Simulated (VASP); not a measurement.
# BeSnSb2 (P1) in VASP: a series of runs

BeSnSb2 is run at these levels: PBEsol, r2SCAN; tasks: single point.

Program: VASP 6.6.1. These are calculated values, not measurements. Logs are shortened: lines on timing, memory, paths and dates and some standing lists are left out, and cuts for length are marked.

## 1. The cell of the first run

The typed cell holds 16 atoms: a = 8.631 Å, b = 8.631 Å, c = 6.047 Å, α = 90.00°, β = 90.00°, γ = 90.00°.

## 2. Single point, PBEsol

The input, INCAR:

```
SYSTEM = BeSnSb2
PREC = Accurate
ENCUT = 520
EDIFF = 1E-6
ISMEAR = -1
SIGMA = 0.039
LREAL = Auto
LASPH = .True.
NELM = 60
ALGO = Normal
ISIF = 2
LWAVE = .False.
LCHARG = .False.
GGA = PS
NBANDS = 66
```

The input, KPOINTS:

```
regular mesh
0
Gamma
  2 2 2
  0 0 0
```

The input, POSCAR:

```
BeSnSb2
1.0
    8.6311040000      0.0000000000      0.0000000000
    0.0000000000      8.6311040000      0.0000000000
    0.0000000000      0.0000000000      6.0472250000
Be Sb Sn
4 8 4
Direct
   -0.0123627290     -0.0080845973     -0.0070225599
    0.0068457059      0.5035958320     -0.0103249011
    0.5040250934     -0.0070495037     -0.0053832956
    0.5049673831      0.4928646440      0.0098499725
    0.0014244991      0.2552497340      0.2093184891
    0.2483813195      0.0012559228      0.8009735044
   -0.0008257345      0.7473026626      0.1937887213
    0.2521134029      0.5033794055      0.7969385958
    0.4961929552      0.2460293608      0.1996879560
    0.7469553142     -0.0052689668      0.8034306645
    0.4999705716      0.7581100865      0.2052587757
    0.7458350635      0.4953089431      0.7903995634
    0.2450638991      0.2440924127      0.5012274225
    0.2535126445      0.7513403847      0.4967934879
    0.7551385084      0.2514272798      0.4974524679
    0.7528530533      0.7512683198      0.4989820951
```

Potentials or basis: VASP PAW PBE potentials, release 64 (Be, Sb, Sn_d).

Launch:

```bash
> cat potpaw_PBE.64/Be/POTCAR potpaw_PBE.64/Sb/POTCAR potpaw_PBE.64/Sn_d/POTCAR > POTCAR
> mpirun -np 1 vasp_std > vasp.out
```

OUTCAR:

```text
SYSTEM = BeSnSb2
   PREC = Accurate
   ENCUT = 520
   EDIFF = 1E-6
   ISMEAR = -1
   LREAL = Auto
   LASPH = .True.
   NELM = 60
   ISIF = 2
   GGA = PS

 ion  position               nearest neighbor table
   1  0.988  0.992  0.993-  10 2.37   7 2.44   6 2.53   5 2.63
   2  0.007  0.504  0.990-   8 2.42   7 2.44   5 2.52  12 2.56
   3  0.504  0.993  0.995-  11 2.39  10 2.39   6 2.50   9 2.51
   4  0.505  0.493  0.010-   9 2.42  12 2.47   8 2.54  11 2.58
   5  0.001  0.255  0.209-   2 2.52   1 2.63  13 2.75  15 2.75
   6  0.248  0.001  0.801-   3 2.50   1 2.53  13 2.77  14 2.84
[... 8 lines left out ...]
  15  0.755  0.251  0.497-   5 2.75  12 2.75   9 2.87  10 2.89
  16  0.753  0.751  0.499-  10 2.79  11 2.81   7 2.82  12 2.83

  LATTYP: Found a simple tetragonal cell.
 ALAT       =     8.6311040000
 C/A-ratio  =     0.7006316921

  Lattice vectors:

 A1 = (   8.6311040000,   0.0000000000,   0.0000000000)
 A2 = (   0.0000000000,   8.6311040000,   0.0000000000)
 A3 = (   0.0000000000,   0.0000000000,   6.0472250000)

Analysis of symmetry for initial positions (statically):
=====================================================================
 Subroutine PRICEL returns:
 Original cell was already a primitive cell.

 Routine SETGRP: Setting up the symmetry group for a
 simple tetragonal supercell.

 Subroutine GETGRP returns: Found  1 space group operations
 (whereof  1 operations were pure point group operations)
 out of a pool of 16 trial point group operations.

The static configuration has the point symmetry C_1 .

Analysis of symmetry for dynamics (positions and initial velocities):
=====================================================================
 Subroutine PRICEL returns:
 Original cell was already a primitive cell.

 Routine SETGRP: Setting up the symmetry group for a
 simple tetragonal supercell.

 Subroutine GETGRP returns: Found  1 space group operations
 (whereof  1 operations were pure point group operations)
 out of a pool of 16 trial point group operations.

The dynamic configuration has the point symmetry C_1 .

 Subroutine INISYM returns: Found  1 space group operations
 (whereof  1 operations are pure point group operations),
 and found     1 'primitive' translations

[... 104 lines left out ...]
   NELM   =     60;   NELMIN=  2; NELMDL= -5     # of ELM steps
   EDIFF  = 0.1E-05   stopping-criterion for ELM
   LREAL  =      T    real-space projection
   EDIFFG = 0.1E-04   stopping-criterion for IOM
   NSW    =      0    number of steps for IOM
   IBRION =     -1    ionic relax: 0-MD 1-quasi-New 2-CG
   NFREE  =      0    steps in history (QN), initial steepest desc. (CG)
   ISIF   =      2    stress and relaxation
   ISYM   =      2    0-nonsym 1-usesym 2-fastsym
   POTIM  = 0.5000    time-step for ionic-motion
   TEBEG  =    0.0;   TEEND  =   0.0 temperature during run
   PSTRESS=    0.0 pullay stress
   NELECT =     104.0000    total number of electrons
   NUPDOWN=      -1.0000    fix difference up-down
   EMIN   =  10.00;   EMAX   =-10.00  energy-range for DOS
   EFERMI =   0.00;   METHOD = LEGACY
   ISMEAR =    -1;   SIGMA  =   0.04  broadening in eV -4-tet -1-fermi 0-gaus
   EFERMI_NEDOS =   21; number of points for ismear=-14 and -15
   IALGO  =     38    algorithm
   IMIX   =      4    mixing-type and parameters
     AMIX     =   0.40;   BMIX     =  1.00
     AMIX_MAG =   1.60;   BMIX_MAG =  1.00
  volume/ion in A,a.u.               =      28.16       190.01
  Fermi-wavevector in a.u.,A,eV,Ry     =   1.004284  1.897821 13.722637  1.008585
  Thomas-Fermi vector in A             =   2.136889
   LORBIT       =      0    0 simple, 1 ext, 2 COOP (PROOUT), +10 PAW based schemes
   GGA     = PS    functional components
   LHFCALC =     F    Hartree Fock is set to
   AEXX    =    0.0000 exact exchange contribution
   IVDW    =     0    specifies the selected vdW correction
   LEPSILON=     F    determine dielectric tensor
   LRPA    =     F    only Hartree local field effects (RPA)
 non-spin polarized calculation
  energy-cutoff  :      520.00
  volume of cell :      450.49
 maximum number of plane-waves:     12160
   NGX = 33   NGY = 33   NGZ = 23

 number of electron     104.0000004 magnetization

 Free energy of the ion-electron system (eV)
  ---------------------------------------------------
  ext. energy  EPLUGINS =         0.00000000
  ---------------------------------------------------
  free energy    TOTEN  =       -68.03473306 eV

  energy without entropy =      -68.01321745  energy(sigma->0) =      -68.02397526

 E-fermi :   5.2464     XC(G=0):  -9.0970

 val. band max:        5.2404384737   @ k =   0.0000   0.0000   0.5000
 cond. band min:       5.4294254421   @ k =   0.0000   0.0000   0.0000
 fundamental gap:      0.1889869684
 Fermi energy:         5.2463768114

 k-point     1 :       0.0000    0.0000    0.0000
  band No.  band energies     occupation
      1     -16.1495      2.00000
      2     -16.1421      2.00000
      3     -16.1394      2.00000
      4     -16.1391      2.00000
      5     -16.1355      2.00000
      6     -16.1305      2.00000
[... 525 lines left out ...]
     63       9.3681      0.00000
     64       9.4094      0.00000
 [bands above 64 left out]

------------------------ aborting loop because EDIFF is reached ----------------------------------------

  FORCE on cell =-STRESS in cart. coord.  units (eV):
  Direction    XX          YY          ZZ          XY          YZ          ZX
  --------------------------------------------------------------------------------------
  -------------------------------------------------------------------------------------
  Total        0.4368742     -1.1219904     -0.0917696     -0.1139191     -0.7552442     -1.1974319
  in kB        1.5537394     -3.9903490     -0.3263779     -0.4051522     -2.6860193     -4.2586561
  external PRESSURE =      -0.9209958 kB  Pullay stress =       0.0000000 kB

 VOLUME and BASIS-vectors are now :
 -----------------------------------------------------------------------------
  energy-cutoff  :      520.00
  volume of cell :      450.49
      direct lattice vectors                 reciprocal lattice vectors
     8.631104000  0.000000000  0.000000000     0.115860034  0.000000000  0.000000000
     0.000000000  8.631104000  0.000000000     0.000000000  0.115860034  0.000000000
     0.000000000  0.000000000  6.047225000     0.000000000  0.000000000  0.165365105

 POSITION                                       TOTAL-FORCE (eV/Angst)
 -----------------------------------------------------------------------------------
      8.52440      8.56132      6.00476         0.670277      0.477493      0.308918
      0.05909      4.34659      5.98479        -0.475068     -0.239262      0.072401
      4.35029      8.57026      6.01467        -0.412438      0.483203      0.063776
      4.35843      4.25397      0.05956        -0.256077      0.512790     -0.152512
      0.01229      2.20309      1.26580        -0.070970     -0.329587     -1.033586
      2.14381      0.01084      4.84367        -0.181356     -0.304605      0.351904
[... 8 lines left out ...]
      6.51768      2.17010      3.00821        -0.595598     -0.514215      0.053974
      6.49795      6.48428      3.01746        -0.070097     -0.199382     -0.035298
 -----------------------------------------------------------------------------------
    total drift:                               -0.011476     -0.008977      0.006215

  FREE ENERGIE OF THE ION-ELECTRON SYSTEM (eV)
  ---------------------------------------------------
  free  energy   TOTEN  =       -68.0347330603 eV

  energy  without entropy=      -68.0132174536  energy(sigma->0) =      -68.02397526
```

OSZICAR:

```text
N       E                     dE             d eps       ncg     rms          rms(c)
DAV:   1     0.921426763034E+03    0.92143E+03   -0.42139E+04  1056   0.158E+03
DAV:   2     0.690026714611E+02   -0.85242E+03   -0.82689E+03  1120   0.385E+02
DAV:   3    -0.611375872732E+02   -0.13014E+03   -0.12528E+03  1208   0.161E+02
DAV:   4    -0.692895777418E+02   -0.81520E+01   -0.80359E+01  1296   0.423E+01
DAV:   5    -0.695474114641E+02   -0.25783E+00   -0.25646E+00  1384   0.786E+00    0.957E+00
DAV:   6    -0.682805101730E+02    0.12669E+01   -0.19237E+00  1278   0.537E+00    0.558E+00
DAV:   7    -0.680449680353E+02    0.23554E+00   -0.15116E+00  1312   0.342E+00    0.134E+00
DAV:   8    -0.680319781314E+02    0.12990E-01   -0.17857E-01  1258   0.188E+00    0.534E-01
DAV:   9    -0.680341412481E+02   -0.21631E-02   -0.16121E-02  1328   0.526E-01    0.166E-01
DAV:  10    -0.680345814747E+02   -0.44023E-03   -0.25598E-03  1410   0.186E-01    0.676E-02
DAV:  11    -0.680347323763E+02   -0.15090E-03   -0.40358E-04  1304   0.992E-02    0.223E-02
DAV:  12    -0.680347303667E+02    0.20096E-05   -0.73032E-05  1202   0.285E-02    0.118E-02
DAV:  13    -0.680347330799E+02   -0.27132E-05   -0.14146E-05  1104   0.117E-02    0.398E-03
DAV:  14    -0.680347330603E+02    0.19589E-07   -0.11185E-06   802   0.605E-03
   1 F= -.68034733E+02 E0= -.68023975E+02  d E =-.215156E-01
```

It took 2.7 min on 1 thread of AMD EPYC 9R45 (Zen 5), shared host; peak memory 0.49 GiB.

Results:

```yaml
Free_energy: -68.0347 eV
Pressure: -0.1 GPa
Largest_force: 1.087 eV/Å
Band_gap_on_the_k_mesh: zero (bands 52 and 53 overlap by 0.22 eV)
```

Forces on the atoms (eV/Å):
```
Be   0.670  0.477  0.309
Be  -0.475 -0.239  0.072
Be  -0.412  0.483  0.064
Be  -0.256  0.513 -0.153
Sb  -0.071 -0.330 -1.034
Sb  -0.181 -0.305  0.352
Sb   0.145  0.042  0.114
Sb   0.352 -0.291  0.076
Sb   0.205 -0.230  0.054
Sb   0.029  0.406 -0.354
Sb   0.260 -0.765 -0.372
Sb   0.343  0.396  0.601
Sn   0.451  0.437  0.169
Sn  -0.394  0.119  0.082
Sn  -0.596 -0.514  0.054
Sn  -0.070 -0.199 -0.035
```

Stress tensor (GPa, compression positive):
```
 0.16 -0.04 -0.43
-0.04 -0.40 -0.27
-0.43 -0.27 -0.03
```

Caveat: the k points lie up to 0.52 Å⁻¹ apart; the atoms stand as in a frame of molecular dynamics; the PAW data sets were made with another functional, which shifts forces and pressure a little; spin-orbit coupling is left out, which moves the levels of the heavy elements.

## 3. Single point, r2SCAN

This run uses another cell than the first one, of 28.37 Å³/atom.

The input, POSCAR:

```
BeSnSb2
1.0
    8.6527894354      0.0000000000      0.0000000000
    0.0000000000      8.6527894354      0.0000000000
    0.0000000000      0.0000000000      6.0624185569
Be Sb Sn
4 8 4
Direct
   -0.0220224936      0.0012436452     -0.0605236997
    0.0158730316      0.5298594210     -0.0317887982
    0.4902979590     -0.0106012056     -0.0006164207
    0.5000022284      0.4976035800     -0.0191143186
    0.0103723777      0.2471193846      0.1934958778
    0.2481707218     -0.0021900452      0.7843277325
    0.0009509072      0.7577275570      0.2006676030
    0.2547422443      0.4906719425      0.7926867726
    0.4922606787      0.2571757948      0.1985024605
    0.7529478267      0.0020020134      0.7955448728
    0.5037060052      0.7468173181      0.2161935847
    0.7533137202      0.4971367941      0.8109349353
    0.2374460878      0.2555489206      0.5053969750
    0.2550895311      0.7504198558      0.5016580382
    0.7509165742      0.2487920244      0.5033834222
    0.7493981043      0.7503663470      0.5027345063
```

The input, INCAR.step1:

```
SYSTEM = BeSnSb2
PREC = Accurate
ENCUT = 520
ISMEAR = -1
SIGMA = 0.146
LREAL = Auto
LASPH = .TRUE.
NELM = 80
NBANDS = 66
GGA = PE
ALGO = Normal
EDIFF = 1E-4
LWAVE = .TRUE.
LCHARG = .FALSE.
```

The input, INCAR.step2:

```
SYSTEM = BeSnSb2
PREC = Accurate
ENCUT = 520
EDIFF = 1E-6
ISMEAR = -1
SIGMA = 0.146
LREAL = Auto
LASPH = .TRUE.
NELM = 80
ALGO = Normal
ISIF = 2
LWAVE = .FALSE.
LCHARG = .TRUE.
METAGGA = R2SCAN
LMIXTAU = .TRUE.
LELF = .TRUE.
LVHAR = .TRUE.
NBANDS = 66
ISTART = 1
```

The input, KPOINTS:

```
Automatic mesh
0
G
  2 2 2
  0 0 0
```

Potentials or basis: VASP PAW PBE potentials, release 64 (Be, Sb, Sn_d).

Launch:

```bash
> cat potpaw_PBE.64/Be/POTCAR potpaw_PBE.64/Sb/POTCAR potpaw_PBE.64/Sn_d/POTCAR > POTCAR
> cp INCAR.step1 INCAR
> mpirun -np 1 vasp_std > vasp.out
> cp INCAR.step2 INCAR
> mpirun -np 1 vasp_std > vasp.out
```

Run time: 8.1 min. Hardware: 1 thread of AMD EPYC 9R45 (Zen 5), shared host; peak memory 0.55 GiB.

The run converged. Its results:

| Item | Value |
| --- | --- |
| Free energy | -320.7681 eV |
| Pressure | 1.2 GPa |
| Largest force | 3.619 eV/Å |
| Band gap on the k mesh | zero (bands 52 and 53 overlap by 0.06 eV) |

Forces on the atoms (eV/Å):
```
Be   3.038 -0.055  1.966
Be  -0.726 -0.759  0.715
Be   0.362  0.525  0.192
Be   0.134  0.243  0.657
Sb  -1.041  0.338 -0.392
Sb  -0.291  0.190  0.620
Sb   0.061  0.327 -0.012
Sb   0.139  1.085  0.229
Sb   0.147 -0.603  0.411
Sb  -2.861 -0.253 -0.683
Sb  -0.202 -0.136 -0.935
Sb   0.341  0.222 -0.430
Sn   0.805 -0.815 -0.921
Sn  -0.415 -0.385 -0.454
Sn   0.025  0.430 -1.006
Sn   0.483 -0.353  0.043
```

Stress tensor (GPa, compression positive):
```
 2.15 -0.04  1.08
-0.04  0.43  0.55
 1.08  0.55  0.88
```

Levels at points of the mesh, in eV from the Fermi level:
| k point | band 48 | band 49 | band 50 | band 51 | band 52 | band 53 | band 54 | band 55 | band 56 | band 57 |
| --- | --- | --- | --- | --- | --- | --- | --- | --- | --- | --- |
| (0.00, 0.00, 0.00) | -1.37 | -1.03 | -0.55 | -0.31 | -0.15 | 0.25 | 0.52 | 0.80 | 1.35 | 1.75 |
| (0.50, 0.00, 0.00) | -2.10 | -1.58 | -1.46 | -0.30 | 0.01 | 1.05 | 1.20 | 1.38 | 1.54 | 1.93 |
| (0.00, 0.50, 0.00) | -1.90 | -1.49 | -1.38 | -0.61 | -0.42 | 0.98 | 1.20 | 1.45 | 1.63 | 2.00 |
| (0.50, 0.50, 0.00) | -1.70 | -1.62 | -1.57 | -1.39 | -1.30 | 1.09 | 1.15 | 1.22 | 1.34 | 2.18 |
| (0.00, 0.00, 0.50) | -1.42 | -1.17 | -0.98 | -0.87 | -0.59 | -0.06 | 0.10 | 1.27 | 1.45 | 2.09 |
| (0.50, 0.00, 0.50) | -1.73 | -1.55 | -1.33 | -1.28 | -0.98 | 1.46 | 1.56 | 1.79 | 2.01 | 2.63 |
| (0.00, 0.50, 0.50) | -1.68 | -1.57 | -1.50 | -1.37 | -1.26 | 1.56 | 1.60 | 2.02 | 2.08 | 2.58 |
| (0.50, 0.50, 0.50) | -1.53 | -1.01 | -0.88 | -0.79 | -0.72 | 1.63 | 1.79 | 1.80 | 2.02 | 2.24 |

Caveat: the k points lie up to 0.52 Å⁻¹ apart; the atoms stand as in a frame of molecular dynamics; the PAW data sets were made with another functional, which shifts forces and pressure a little; spin-orbit coupling is left out, which moves the levels of the heavy elements.
